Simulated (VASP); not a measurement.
# ScS4 (Pm-3m) in VASP: single point with PBE

Aim: the single point of ScS4 with PBE.

Program: VASP 6.6.1. These are calculated values, not measurements. Logs are shortened: lines on timing, memory, paths and dates and some standing lists are left out, and cuts for length are marked.

## (1) The cell of the first run

The structure is cubic, space group Pm-3m (No. 221). Conventional cell: a = 4.885 Å, b = 4.885 Å, c = 4.885 Å, α = 90.00°, β = 90.00°, γ = 90.00°. Within 3.2 Å of Sc (site symmetry m-3m) lie 6 S at 2.44 Å. Within 3.2 Å of S (site symmetry 4/mmm) lie 2 Sc at 2.44 Å. Within 4.5 Å of S (site symmetry m-3m) lie 12 S at 3.45 Å and 8 Sc at 4.23 Å.

The cell was generated, and may not be a known phase.

## (2) Single point, PBE

File INCAR:

```
PREC = Accurate ; ENCUT = 520
EDIFF = 1E-7 ; ISMEAR = 0
SIGMA = 0.1 ; LREAL = F
LASPH = T ; NELM = 100
ALGO = Normal ; ISIF = 2
LWAVE = F ; LCHARG = T
GGA = PE ; LELF = T
LVHAR = T ; NBANDS = 26
```

File KPOINTS:

```
Automatic mesh
0
Gamma
  4 4 4
```

File POSCAR:

```
ScS4
1.0
    4.8847938996      0.0000000000      0.0000000000
    0.0000000000      4.8847938996      0.0000000000
    0.0000000000      0.0000000000      4.8847938996
Sc S
1 4
Direct
    0.0000000000      0.0000000000      0.0000000000
    0.5000000000      0.0000000000      0.0000000000
    0.0000000000      0.5000000000      0.0000000000
    0.0000000000      0.0000000000      0.5000000000
    0.5000000000      0.5000000000      0.5000000000
```

Potentials or basis: VASP PAW PBE potentials, release 64 (Sc_sv, S).

Run with:

```
$ cat potpaw_PBE.64/Sc_sv/POTCAR potpaw_PBE.64/S/POTCAR > POTCAR
$ mpirun -np 1 vasp_std > vasp.out
```

OUTCAR:

```text
PREC = Accurate
   ENCUT = 520
   EDIFF = 1E-7
   ISMEAR = 0
   LREAL = F
   LASPH = T
   NELM = 100
   ISIF = 2
   GGA = PE

 ion  position               nearest neighbor table
   1  0.000  0.000  0.000-   2 2.44   3 2.44   4 2.44   4 2.44   3 2.44   2 2.44
   2  0.500  0.000  0.000-   1 2.44   1 2.44
   3  0.000  0.500  0.000-   1 2.44   1 2.44
   4  0.000  0.000  0.500-   1 2.44   1 2.44
   5  0.500  0.500  0.500-

  LATTYP: Found a simple cubic cell.
 ALAT       =     4.8847938996

  Lattice vectors:

 A1 = (   4.8847938996,   0.0000000000,   0.0000000000)
 A2 = (   0.0000000000,   4.8847938996,   0.0000000000)
 A3 = (   0.0000000000,   0.0000000000,   4.8847938996)

Analysis of symmetry for initial positions (statically):
=====================================================================
 Subroutine PRICEL returns:
 Original cell was already a primitive cell.

 Routine SETGRP: Setting up the symmetry group for a
 simple cubic supercell.

 Subroutine GETGRP returns: Found 48 space group operations
 (whereof 48 operations were pure point group operations)
 out of a pool of 48 trial point group operations.

The static configuration has the point symmetry O_h .

Analysis of symmetry for dynamics (positions and initial velocities):
=====================================================================
 Subroutine PRICEL returns:
 Original cell was already a primitive cell.

 Routine SETGRP: Setting up the symmetry group for a
 simple cubic supercell.

 Subroutine GETGRP returns: Found 48 space group operations
 (whereof 48 operations were pure point group operations)
 out of a pool of 48 trial point group operations.

The dynamic configuration has the point symmetry O_h .

 Subroutine INISYM returns: Found 48 space group operations
 (whereof 48 operations are pure point group operations),
 and found     1 'primitive' translations

----------------------------------------------------------------------------------------

                                     Primitive cell

  volume of cell :     116.5571

  direct lattice vectors                    reciprocal lattice vectors
     4.884793900  0.000000000  0.000000000     0.204716928  0.000000000  0.000000000
     0.000000000  4.884793900  0.000000000     0.000000000  0.204716928  0.000000000
     0.000000000  0.000000000  4.884793900     0.000000000  0.000000000  0.204716928

  length of vectors
     4.884793900  4.884793900  4.884793900     0.204716928  0.204716928  0.204716928

  position of ions in fractional coordinates (direct lattice)
     0.000000000  0.000000000  0.000000000
     0.500000000  0.000000000  0.000000000
     0.000000000  0.500000000  0.000000000
     0.000000000  0.000000000  0.500000000
     0.500000000  0.500000000  0.500000000

  ion indices of the primitive-cell ions
   primitive index   ion index
                 1           1
                 2           2
                 3           3
                 4           4
                 5           5

----------------------------------------------------------------------------------------

 KPOINTS: Automatic mesh

Automatic generation of k-mesh.
 Grid dimensions read from file:
 generate k-points for:    4    4    4

 Generating k-lattice:

  Cartesian coordinates                     Fractional coordinates (reciprocal lattice)
     0.051179232  0.000000000  0.000000000     0.250000000  0.000000000  0.000000000
     0.000000000  0.051179232  0.000000000     0.000000000  0.250000000  0.000000000
     0.000000000  0.000000000  0.051179232     0.000000000  0.000000000  0.250000000

  Length of vectors
     0.051179232  0.051179232  0.051179232

  Shift w.r.t. Gamma in fractional coordinates (k-lattice)
     0.000000000  0.000000000  0.000000000

 Subroutine IBZKPT returns following result:
 ===========================================

 Found     10 irreducible k-points:

 Following reciprocal coordinates:
            Coordinates               Weight
  0.000000  0.000000  0.000000      1.000000
  0.250000  0.000000  0.000000      6.000000
  0.500000  0.000000  0.000000      3.000000
  0.250000  0.250000  0.000000     12.000000
  0.500000  0.250000  0.000000     12.000000
  0.500000  0.500000  0.000000      3.000000
  0.250000  0.250000  0.250000      8.000000
  0.500000  0.250000  0.250000     12.000000
  0.500000  0.500000  0.250000      6.000000
  0.500000  0.500000  0.500000      1.000000
   k-points           NKPTS =     10   k-points in BZ     NKDIM =     10   number of bands    NBANDS=     26
   number of dos      NEDOS =    301   number of ions     NIONS =      5
   total plane-waves  NPLWV =  46656
   dimension x,y,z NGX =    36 NGY =   36 NGZ =   36
   dimension x,y,z NGXF=    72 NGYF=   72 NGZF=   72
   ions per type =               1   4
   NGX,Y,Z   is equivalent  to a cutoff of  12.25, 12.25, 12.25 a.u.
   NGXF,Y,Z  is equivalent  to a cutoff of  24.50, 24.50, 24.50 a.u.
 SYSTEM =  unknown system
   PREC   = accura    normal or accurate (medium, high low for compatibility)
   ISTART =      0    job   : 0-new  1-cont  2-samecut
   ICHARG =      2    charge: 1-file 2-atom 10-const
   ISPIN  =      1    spin polarized calculation?
   LNONCOLLINEAR =      F non collinear calculations
   LSORBIT =      F    spin-orbit coupling
   LASPH  =      T    aspherical Exc in radial PAW
   ENCUT  =  520.0 eV  38.22 Ry    6.18 a.u.   9.08  9.08  9.08*2*pi/ulx,y,z
   NELM   =    100;   NELMIN=  2; NELMDL= -5     # of ELM steps
   EDIFF  = 0.1E-06   stopping-criterion for ELM
   LREAL  =      F    real-space projection
   EDIFFG = 0.1E-05   stopping-criterion for IOM
   NSW    =      0    number of steps for IOM
   IBRION =     -1    ionic relax: 0-MD 1-quasi-New 2-CG
   NFREE  =      0    steps in history (QN), initial steepest desc. (CG)
   ISIF   =      2    stress and relaxation
   ISYM   =      2    0-nonsym 1-usesym 2-fastsym
   POTIM  = 0.5000    time-step for ionic-motion
   TEBEG  =    0.0;   TEEND  =   0.0 temperature during run
   PSTRESS=    0.0 pullay stress
   NELECT =      35.0000    total number of electrons
   NUPDOWN=      -1.0000    fix difference up-down
   EMIN   =  10.00;   EMAX   =-10.00  energy-range for DOS
   EFERMI =   0.00;   METHOD = LEGACY
   ISMEAR =     0;   SIGMA  =   0.10  broadening in eV -4-tet -1-fermi 0-gaus
   EFERMI_NEDOS =   21; number of points for ismear=-14 and -15
   IALGO  =     38    algorithm
   IMIX   =      4    mixing-type and parameters
     AMIX     =   0.40;   BMIX     =  1.00
     AMIX_MAG =   1.60;   BMIX_MAG =  1.00
  volume/ion in A,a.u.               =      23.31       157.31
  Fermi-wavevector in a.u.,A,eV,Ry     =   1.096271  2.071652 16.351620  1.201810
  Thomas-Fermi vector in A             =   2.232610
   LORBIT       =      0    0 simple, 1 ext, 2 COOP (PROOUT), +10 PAW based schemes
   GGA     = PE    functional components
   LHFCALC =     F    Hartree Fock is set to
   AEXX    =    0.0000 exact exchange contribution
   IVDW    =     0    specifies the selected vdW correction
   LEPSILON=     F    determine dielectric tensor
   LRPA    =     F    only Hartree local field effects (RPA)
 non-spin polarized calculation
 Gauss-broadening in eV      SIGMA  =   0.10
  energy-cutoff  :      520.00
  volume of cell :      116.56
 maximum number of plane-waves:      3178
   NGX = 19   NGY = 19   NGZ = 19

 number of electron      34.9999981 magnetization

 Free energy of the ion-electron system (eV)
  ---------------------------------------------------
  ext. energy  EPLUGINS =         0.00000000
  ---------------------------------------------------
  free energy    TOTEN  =       -21.73806839 eV

  energy without entropy =      -21.69838645  energy(sigma->0) =      -21.71822742

 E-fermi :   2.2298     XC(G=0):  -9.2267

 val. band max:        2.2187265202   @ k =   0.5000   0.0000   0.0000
 cond. band min:       2.2761996177   @ k =   0.2500   0.0000   0.0000
 fundamental gap:      0.0574730974
 Fermi energy:         2.2297725674

 k-point     1 :       0.0000    0.0000    0.0000
  band No.  band energies     occupation
      1     -46.0039      2.00000
      2     -24.7086      2.00000
      3     -24.7086      2.00000
      4     -24.7086      2.00000
      5     -10.4408      2.00000
      6      -8.9369      2.00000
[... 18 lines left out ...]
     25       6.1114      0.00000
     26       8.9462      0.00000

 k-point     2 :       0.2500    0.0000    0.0000
  band No.  band energies     occupation
      1     -46.0037      2.00000
      2     -24.7168      2.00000
      3     -24.7085      2.00000
      4     -24.7085      2.00000
      5     -10.2169      2.00000
      6      -9.0661      2.00000
[... 18 lines left out ...]
     25       6.9736      0.00000
     26       9.6325      0.00000

 k-point     3 :       0.5000    0.0000    0.0000
  band No.  band energies     occupation
      1     -46.0036      2.00000
      2     -24.7249      2.00000
      3     -24.7083      2.00000
      4     -24.7083      2.00000
      5      -9.7979      2.00000
      6      -9.4726      2.00000
[... 18 lines left out ...]
     25       7.4179      0.00000
     26      11.0398      0.00000

 k-point     4 :       0.2500    0.2500    0.0000
  band No.  band energies     occupation
      1     -46.0036      2.00000
      2     -24.7166      2.00000
      3     -24.7166      2.00000
      4     -24.7083      2.00000
      5     -10.0031      2.00000
      6      -9.0169      2.00000
[... 18 lines left out ...]
     25       7.8294      0.00000
     26      10.2626      0.00000
[... 90 lines left out ...]
      1     -46.0034      2.00000
      2     -24.7245      2.00000
      3     -24.7162      2.00000
      4     -24.7162      2.00000
      5      -9.4216      2.00000
      6      -9.2275      2.00000
[... 18 lines left out ...]
     25       8.7471      0.00000
     26      10.9419      0.00000

 k-point     9 :       0.5000    0.5000    0.2500
  band No.  band energies     occupation
      1     -46.0032      2.00000
      2     -24.7243      2.00000
      3     -24.7243      2.00000
      4     -24.7160      2.00000
      5      -9.1747      2.00000
      6      -8.9957      2.00000
[... 18 lines left out ...]
     25      10.1244      0.00000
     26      10.5440      0.00000

 k-point    10 :       0.5000    0.5000    0.5000
  band No.  band energies     occupation
      1     -46.0031      2.00000
      2     -24.7241      2.00000
      3     -24.7241      2.00000
      4     -24.7241      2.00000
      5      -8.9711      2.00000
      6      -8.9711      2.00000
[... 18 lines left out ...]
     25       9.5918      0.00000
     26       9.5918      0.00000

------------------------ aborting loop because EDIFF is reached ----------------------------------------

  FORCE on cell =-STRESS in cart. coord.  units (eV):
  Direction    XX          YY          ZZ          XY          YZ          ZX
  --------------------------------------------------------------------------------------
  -------------------------------------------------------------------------------------
  Total        0.3293221      0.3293221      0.3293221      0.0000000      0.0000000     -0.0000000
  in kB        4.5268153      4.5268153      4.5268153      0.0000000      0.0000000     -0.0000000
  external PRESSURE =       4.5268153 kB  Pullay stress =       0.0000000 kB

 VOLUME and BASIS-vectors are now :
 -----------------------------------------------------------------------------
  energy-cutoff  :      520.00
  volume of cell :      116.56
      direct lattice vectors                 reciprocal lattice vectors
     4.884793900  0.000000000  0.000000000     0.204716928  0.000000000  0.000000000
     0.000000000  4.884793900  0.000000000     0.000000000  0.204716928  0.000000000
     0.000000000  0.000000000  4.884793900     0.000000000  0.000000000  0.204716928

 POSITION                                       TOTAL-FORCE (eV/Angst)
 -----------------------------------------------------------------------------------
      0.00000      0.00000      0.00000         0.000000      0.000000      0.000000
      2.44240      0.00000      0.00000         0.000000      0.000000      0.000000
      0.00000      2.44240      0.00000         0.000000      0.000000      0.000000
      0.00000      0.00000      2.44240         0.000000      0.000000      0.000000
      2.44240      2.44240      2.44240         0.000000      0.000000      0.000000
 -----------------------------------------------------------------------------------
    total drift:                                0.000000      0.000000     -0.000000

  FREE ENERGIE OF THE ION-ELECTRON SYSTEM (eV)
  ---------------------------------------------------
  free  energy   TOTEN  =       -21.7380683884 eV

  energy  without entropy=      -21.6983864485  energy(sigma->0) =      -21.71822742
```

Wall time 20 s (1 thread of Intel Xeon 6975P-C (Granite Rapids), shared host); peak memory 0.2 GiB.

What came out:

```
Free energy            : -21.7381 eV
Pressure               : 0.5 GPa
Band gap on the k mesh : zero (an odd number of electrons rules out a gap without spin polarisation)
```

Levels at points of the mesh, in eV from the Fermi level:
| k point | band 13 | band 14 | band 15 | band 16 | band 17 | band 18 | band 19 | band 20 | band 21 | band 22 |
| --- | --- | --- | --- | --- | --- | --- | --- | --- | --- | --- |
| (0.00, 0.00, 0.00) | -0.75 | -0.75 | -0.53 | -0.53 | -0.53 | 0.90 | 0.90 | 0.90 | 2.29 | 2.29 |
| (0.50, 0.00, 0.00) | -2.24 | -1.28 | -0.93 | -0.93 | -0.10 | -0.10 | -0.01 | -0.01 | 2.37 | 3.91 |
| (0.50, 0.50, 0.00) | -2.25 | -1.63 | -1.61 | -1.61 | -0.97 | 0.52 | 0.52 | 0.58 | 4.08 | 4.08 |
| (0.50, 0.50, 0.50) | -2.48 | -2.48 | 0.27 | 0.27 | 0.27 | 0.61 | 0.61 | 0.61 | 4.75 | 4.75 |

Caveat: an odd number of electrons without spin polarisation forces a metal; a magnetic or distorted state may lie lower.

The gap in the log of VASP goes by the Fermi energy; the results here count the filled bands.